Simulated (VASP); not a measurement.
# ZnSe (F-43m) in VASP: further runs

Runs on ZnSe. Level: PBE+D3(BJ). Tasks: single point, relaxation of cell and atoms.

All numbers are computed with VASP 6.6.1; they aren't measurements. Logs are shortened: lines on timing, memory, paths and dates and some standing lists are left out, and cuts for length are marked.

## (1) The cell of the first run

The structure is cubic, space group F-43m (No. 216). Conventional cell: a = 5.657 Å, b = 5.657 Å, c = 5.657 Å, α = 90.00°, β = 90.00°, γ = 90.00°. Within 3.2 Å of Zn (site symmetry -43m) lie 4 Se at 2.45 Å. Se (site symmetry -43m) has 4 Zn at 2.45 Å within 3.2 Å.

## (2) Single point, PBE+D3(BJ)

Contents of INCAR:

```
ALGO = Normal ; EDIFF = 1E-6
ENCUT = 500 ; GGA = PE
GGA_COMPAT = False ; ISIF = 2
ISMEAR = 0 ; IVDW = 12
LASPH = True ; LCHARG = True
LELF = True ; LREAL = False
LVHAR = True ; LWAVE = False
NBANDS = 16 ; NELM = 120
PREC = Accurate ; SIGMA = 0.02
```

Contents of KPOINTS:

```
k-points
0
Gamma
  8 8 8
```

Contents of POSCAR:

```
ZnSe
1.0
    0.0000000000      2.8287305208      2.8287305208
    2.8287305208      0.0000000000      2.8287305208
    2.8287305208      2.8287305208      0.0000000000
Zn Se
1 1
Direct
    0.0000000000      0.0000000000      0.0000000000
    0.7500000000      0.7500000000      0.7500000000
```

Potentials or basis: VASP PAW PBE potentials, release 64 (Zn, Se).

Launch:

```console
$ cat potpaw_PBE.64/Zn/POTCAR potpaw_PBE.64/Se/POTCAR > POTCAR
$ mpirun -np 1 vasp_std > vasp.out
```

OUTCAR:

```text
EDIFF = 1E-6
   ENCUT = 500
   GGA = PE
   ISIF = 2
   ISMEAR = 0
   IVDW = 12
   LASPH = True
   LREAL = False
   NELM = 120
   PREC = Accurate
 IVDW          = 12

 ion  position               nearest neighbor table
   1  0.000  0.000  0.000-   2 2.45   2 2.45   2 2.45   2 2.45
   2  0.750  0.750  0.750-   1 2.45   1 2.45   1 2.45   1 2.45

  LATTYP: Found a face centered cubic cell.
 ALAT       =     5.6574610416

  Lattice vectors:

 A1 = (   0.0000000000,   2.8287305208,   2.8287305208)
 A2 = (   2.8287305208,   0.0000000000,   2.8287305208)
 A3 = (   2.8287305208,   2.8287305208,   0.0000000000)

Analysis of symmetry for initial positions (statically):
=====================================================================
 Subroutine PRICEL returns:
 Original cell was already a primitive cell.

 Routine SETGRP: Setting up the symmetry group for a
 face centered cubic supercell.

 Subroutine GETGRP returns: Found 24 space group operations
 (whereof 24 operations were pure point group operations)
 out of a pool of 48 trial point group operations.

The static configuration has the point symmetry T_d .

Analysis of symmetry for dynamics (positions and initial velocities):
=====================================================================
 Subroutine PRICEL returns:
 Original cell was already a primitive cell.

 Routine SETGRP: Setting up the symmetry group for a
 face centered cubic supercell.

 Subroutine GETGRP returns: Found 24 space group operations
 (whereof 24 operations were pure point group operations)
 out of a pool of 48 trial point group operations.

The dynamic configuration has the point symmetry T_d .

 Subroutine INISYM returns: Found 24 space group operations
 (whereof 24 operations are pure point group operations),
 and found     1 'primitive' translations

----------------------------------------------------------------------------------------

                                     Primitive cell

  volume of cell :      45.2694

  direct lattice vectors                    reciprocal lattice vectors
     0.000000000  2.828730521  2.828730521    -0.176757735  0.176757735  0.176757735
     2.828730521  0.000000000  2.828730521     0.176757735 -0.176757735  0.176757735
     2.828730521  2.828730521  0.000000000     0.176757735  0.176757735 -0.176757735

  length of vectors
     4.000429067  4.000429067  4.000429067     0.306153378  0.306153378  0.306153378

  position of ions in fractional coordinates (direct lattice)
     0.000000000  0.000000000  0.000000000
     0.750000000  0.750000000  0.750000000

  ion indices of the primitive-cell ions
   primitive index   ion index
                 1           1
                 2           2

----------------------------------------------------------------------------------------

 KPOINTS: k-points

Automatic generation of k-mesh.
 Grid dimensions read from file:
 generate k-points for:    8    8    8

 Generating k-lattice:

  Cartesian coordinates                     Fractional coordinates (reciprocal lattice)
    -0.022094717  0.022094717  0.022094717     0.125000000  0.000000000  0.000000000
     0.022094717 -0.022094717  0.022094717     0.000000000  0.125000000  0.000000000
     0.022094717  0.022094717 -0.022094717     0.000000000  0.000000000  0.125000000

  Length of vectors
     0.038269172  0.038269172  0.038269172

  Shift w.r.t. Gamma in fractional coordinates (k-lattice)
     0.000000000  0.000000000  0.000000000

 Subroutine IBZKPT returns following result:
 ===========================================

 Found     29 irreducible k-points:

 Following reciprocal coordinates:
            Coordinates               Weight
  0.000000  0.000000  0.000000      1.000000
  0.125000  0.000000  0.000000      8.000000
  0.250000  0.000000  0.000000      8.000000
  0.375000  0.000000  0.000000      8.000000
  0.500000  0.000000  0.000000      4.000000
  0.125000  0.125000  0.000000      6.000000
[... 16 lines left out ...]
  0.500000  0.250000  0.125000     48.000000
 -0.375000  0.250000  0.125000     24.000000
 [... further k-points ...]
   k-points           NKPTS =     29   k-points in BZ     NKDIM =     29   number of bands    NBANDS=     16
   number of dos      NEDOS =    301   number of ions     NIONS =      2
   total plane-waves  NPLWV =  27000
   dimension x,y,z NGX =    30 NGY =   30 NGZ =   30
   dimension x,y,z NGXF=    60 NGYF=   60 NGZF=   60
   ions per type =               1   1
   NGX,Y,Z   is equivalent  to a cutoff of  12.47, 12.47, 12.47 a.u.
   NGXF,Y,Z  is equivalent  to a cutoff of  24.93, 24.93, 24.93 a.u.
 SYSTEM =  unknown system
   PREC   = accura    normal or accurate (medium, high low for compatibility)
   ISTART =      0    job   : 0-new  1-cont  2-samecut
   ICHARG =      2    charge: 1-file 2-atom 10-const
   ISPIN  =      1    spin polarized calculation?
   LNONCOLLINEAR =      F non collinear calculations
   LSORBIT =      F    spin-orbit coupling
   LASPH  =      T    aspherical Exc in radial PAW
   ENCUT  =  500.0 eV  36.75 Ry    6.06 a.u.   7.29  7.29  7.29*2*pi/ulx,y,z
   NELM   =    120;   NELMIN=  2; NELMDL= -5     # of ELM steps
   EDIFF  = 0.1E-05   stopping-criterion for ELM
   LREAL  =      F    real-space projection
   EDIFFG = 0.1E-04   stopping-criterion for IOM
   NSW    =      0    number of steps for IOM
   IBRION =     -1    ionic relax: 0-MD 1-quasi-New 2-CG
   NFREE  =      0    steps in history (QN), initial steepest desc. (CG)
   ISIF   =      2    stress and relaxation
   ISYM   =      2    0-nonsym 1-usesym 2-fastsym
   POTIM  = 0.5000    time-step for ionic-motion
   TEBEG  =    0.0;   TEEND  =   0.0 temperature during run
   PSTRESS=    0.0 pullay stress
   NELECT =      18.0000    total number of electrons
   NUPDOWN=      -1.0000    fix difference up-down
   EMIN   =  10.00;   EMAX   =-10.00  energy-range for DOS
   EFERMI =   0.00;   METHOD = LEGACY
   ISMEAR =     0;   SIGMA  =   0.02  broadening in eV -4-tet -1-fermi 0-gaus
   EFERMI_NEDOS =   21; number of points for ismear=-14 and -15
   IALGO  =     38    algorithm
   IMIX   =      4    mixing-type and parameters
     AMIX     =   0.40;   BMIX     =  1.00
     AMIX_MAG =   1.60;   BMIX_MAG =  1.00
  volume/ion in A,a.u.               =      22.63       152.75
  Fermi-wavevector in a.u.,A,eV,Ry     =   1.203827  2.274903 19.717557  1.449200
  Thomas-Fermi vector in A             =   2.339569
   LORBIT       =      0    0 simple, 1 ext, 2 COOP (PROOUT), +10 PAW based schemes
   GGA     = PE    functional components
   LHFCALC =     F    Hartree Fock is set to
   AEXX    =    0.0000 exact exchange contribution
   IVDW    =    12    specifies the selected vdW correction
   LEPSILON=     F    determine dielectric tensor
   LRPA    =     F    only Hartree local field effects (RPA)
 non-spin polarized calculation
 Gauss-broadening in eV      SIGMA  =   0.02
  energy-cutoff  :      500.00
  volume of cell :       45.27
 maximum number of plane-waves:      1174
 NGX is ok and might be reduce to    30

 number of electron      18.0000008 magnetization

 Free energy of the ion-electron system (eV)
  ---------------------------------------------------
  ext. energy  EPLUGINS =         0.00000000
  ---------------------------------------------------
  free energy    TOTEN  =        -6.01615925 eV

  energy without entropy =       -6.01615925  energy(sigma->0) =       -6.01615925

 E-fermi :   1.7665     XC(G=0):  -9.3462

 val. band max:        1.6594918917   @ k =   0.0000   0.0000   0.0000
 cond. band min:       2.9714752251   @ k =   0.0000   0.0000   0.0000
 fundamental gap:      1.3119833334
 Fermi energy:         1.7664725359

 k-point     1 :       0.0000    0.0000    0.0000
  band No.  band energies     occupation
      1     -11.6343      2.00000
      2      -4.9063      2.00000
      3      -4.9063      2.00000
      4      -4.9063      2.00000
      5      -4.5317      2.00000
      6      -4.5317      2.00000
[... 8 lines left out ...]
     15      13.1310      0.00000
     16      13.1310      0.00000

 k-point     2 :       0.1250    0.0000    0.0000
  band No.  band energies     occupation
      1     -11.5326      2.00000
      2      -4.8997      2.00000
      3      -4.8903      2.00000
      4      -4.8903      2.00000
      5      -4.5331      2.00000
      6      -4.5331      2.00000
[... 8 lines left out ...]
     15      12.3443      0.00000
     16      12.4735      0.00000

 k-point     3 :       0.2500    0.0000    0.0000
  band No.  band energies     occupation
      1     -11.2683      2.00000
      2      -4.8551      2.00000
      3      -4.8551      2.00000
      4      -4.8449      2.00000
      5      -4.5316      2.00000
      6      -4.5316      2.00000
[... 8 lines left out ...]
     15      12.1079      0.00000
     16      12.3897      0.00000

 k-point     4 :       0.3750    0.0000    0.0000
  band No.  band energies     occupation
      1     -10.9712      2.00000
      2      -4.8268      2.00000
      3      -4.8268      2.00000
      4      -4.6492      2.00000
      5      -4.5208      2.00000
      6      -4.5208      2.00000
[... 8 lines left out ...]
     15      13.2289      0.00000
     16      13.2289      0.00000

 k-point     5 :       0.5000    0.0000    0.0000
  band No.  band energies     occupation
      1     -10.8359      2.00000
      2      -4.8177      2.00000
      3      -4.8177      2.00000
      4      -4.5130      2.00000
      5      -4.5130      2.00000
      6      -4.3712      2.00000
[... 8 lines left out ...]
     15      14.7882      0.00000
     16      14.7882      0.00000

 k-point     6 :       0.1250    0.1250    0.0000
  band No.  band energies     occupation
      1     -11.4986      2.00000
      2      -4.9151      2.00000
      3      -4.8761      2.00000
      4      -4.8761      2.00000
      5      -4.5433      2.00000
      6      -4.5245      2.00000
[... 8 lines left out ...]
     15      12.9231      0.00000
     16      13.3519      0.00000

 k-point     7 :       0.2500    0.1250    0.0000
  band No.  band energies     occupation
      1     -11.2877      2.00000
      2      -4.8982      2.00000
      3      -4.8387      2.00000
      4      -4.8351      2.00000
      5      -4.5487      2.00000
      6      -4.5181      2.00000
[... 8 lines left out ...]
     15      13.2098      0.00000
     16      13.7899      0.00000

 k-point     8 :       0.3750    0.1250    0.0000
  band No.  band energies     occupation
      1     -10.9971      2.00000
      2      -4.8410      2.00000
      3      -4.8056      2.00000
      4      -4.7293      2.00000
      5      -4.5288      2.00000
      6      -4.5107      2.00000
[... 8 lines left out ...]
     15      13.4356      0.00000
     16      13.9712      0.00000

 k-point     9 :       0.5000    0.1250    0.0000
  band No.  band energies     occupation
      1     -10.8005      2.00000
      2      -4.8168      2.00000
      3      -4.7941      2.00000
      4      -4.5572      2.00000
      5      -4.5110      2.00000
      6      -4.3905      2.00000
[... 8 lines left out ...]
     15      14.1226      0.00000
     16      14.8039      0.00000
[... 172 lines left out ...]
 k-point    19 :       0.5000    0.3750    0.0000
  band No.  band energies     occupation
      1     -10.6090      2.00000
      2      -4.8554      2.00000
      3      -4.6742      2.00000
      4      -4.6571      2.00000
      5      -4.4914      2.00000
      6      -4.3677      2.00000
[... 8 lines left out ...]
     15      15.2965      0.00000
     16      15.9928      0.00000

 k-point    20 :      -0.3750    0.3750    0.0000
  band No.  band energies     occupation
      1     -10.5851      2.00000
      2      -4.8183      2.00000
      3      -4.6945      2.00000
      4      -4.6076      2.00000
      5      -4.5099      2.00000
      6      -4.2640      2.00000
[... 8 lines left out ...]
     15      13.6770      0.00000
     16      17.0560      0.00000

 k-point    21 :       0.5000    0.5000    0.0000
  band No.  band energies     occupation
      1     -10.5645      2.00000
      2      -4.8776      2.00000
      3      -4.6500      2.00000
      4      -4.6500      2.00000
      5      -4.4827      2.00000
      6      -4.3507      2.00000
[... 8 lines left out ...]
     15      15.6068      0.00000
     16      16.1093      0.00000

 k-point    22 :       0.3750    0.2500    0.1250
  band No.  band energies     occupation
      1     -11.0614      2.00000
      2      -4.8647      2.00000
      3      -4.8030      2.00000
      4      -4.7760      2.00000
      5      -4.5462      2.00000
      6      -4.5066      2.00000
[... 8 lines left out ...]
     15      13.9426      0.00000
     16      15.1404      0.00000

 k-point    23 :       0.5000    0.2500    0.1250
  band No.  band energies     occupation
      1     -10.8132      2.00000
      2      -4.8106      2.00000
      3      -4.7785      2.00000
      4      -4.6465      2.00000
      5      -4.5193      2.00000
      6      -4.4672      2.00000
[... 8 lines left out ...]
     15      14.2805      0.00000
     16      15.3881      0.00000

 k-point    24 :      -0.3750    0.2500    0.1250
  band No.  band energies     occupation
      1     -10.7027      2.00000
      2      -4.8021      2.00000
      3      -4.7640      2.00000
      4      -4.5644      2.00000
      5      -4.5247      2.00000
      6      -4.3201      2.00000
[... 8 lines left out ...]
     15      14.4298      0.00000
     16      15.2511      0.00000

 [... further k-points ...]

------------------------ aborting loop because EDIFF is reached ----------------------------------------

 Edisp (eV)   -0.64840

 E8    (eV) :    -0.2712

  FORCE on cell =-STRESS in cart. coord.  units (eV):
  Direction    XX          YY          ZZ          XY          YZ          ZX
  --------------------------------------------------------------------------------------
  -------------------------------------------------------------------------------------
  Total       0.04467     0.04467     0.04467     0.00000     0.00000     0.00000
  in kB       1.58088     1.58088     1.58088     0.00000     0.00000     0.00000
  external pressure =        1.58 kB  Pullay stress =        0.00 kB

 VOLUME and BASIS-vectors are now :
 -----------------------------------------------------------------------------
  energy-cutoff  :      500.00
  volume of cell :       45.27
      direct lattice vectors                 reciprocal lattice vectors
     0.000000000  2.828730521  2.828730521    -0.176757735  0.176757735  0.176757735
     2.828730521  0.000000000  2.828730521     0.176757735 -0.176757735  0.176757735
     2.828730521  2.828730521  0.000000000     0.176757735  0.176757735 -0.176757735

 POSITION                                       TOTAL-FORCE (eV/Angst)
 -----------------------------------------------------------------------------------
      0.00000      0.00000      0.00000        -0.000000     -0.000000     -0.000000
      4.24310      4.24310      4.24310         0.000000      0.000000      0.000000
 -----------------------------------------------------------------------------------
    total drift:                                0.000000      0.000000      0.000000

  FREE ENERGIE OF THE ION-ELECTRON SYSTEM (eV)
  ---------------------------------------------------
  free  energy   TOTEN  =        -6.6645608052 eV

  energy  without entropy=       -6.6645608052  energy(sigma->0) =       -6.66456081
```

It took 18 s on 1 thread of Intel Xeon Platinum 8375C at 2.90GHz (Ice Lake), shared host; peak memory 0.18 GiB.

Results:

```yaml
Free_energy: -6.6646 eV
Pressure: 0.2 GPa
Band_gap_on_the_k_mesh: 1.31 eV
Dispersion_energy_per_atom: -0.324 eV
```

Levels at points of the mesh, in eV from the valence-band top:
| k point | band 6 | band 7 | band 8 | band 9 | band 10 | band 11 | band 12 | band 13 |
| --- | --- | --- | --- | --- | --- | --- | --- | --- |
| (0.00, 0.00, 0.00) | -6.19 | 0.00 | 0.00 | 0.00 | 1.31 | 5.80 | 5.80 | 5.80 |
| (0.50, 0.00, 0.00) | -6.03 | -5.26 | -0.88 | -0.88 | 2.55 | 6.38 | 6.38 | 8.59 |
| (0.50, 0.50, 0.00) | -6.01 | -4.78 | -2.21 | -2.21 | 2.97 | 3.46 | 10.78 | 11.28 |

(Continued in part 2 of 2.)
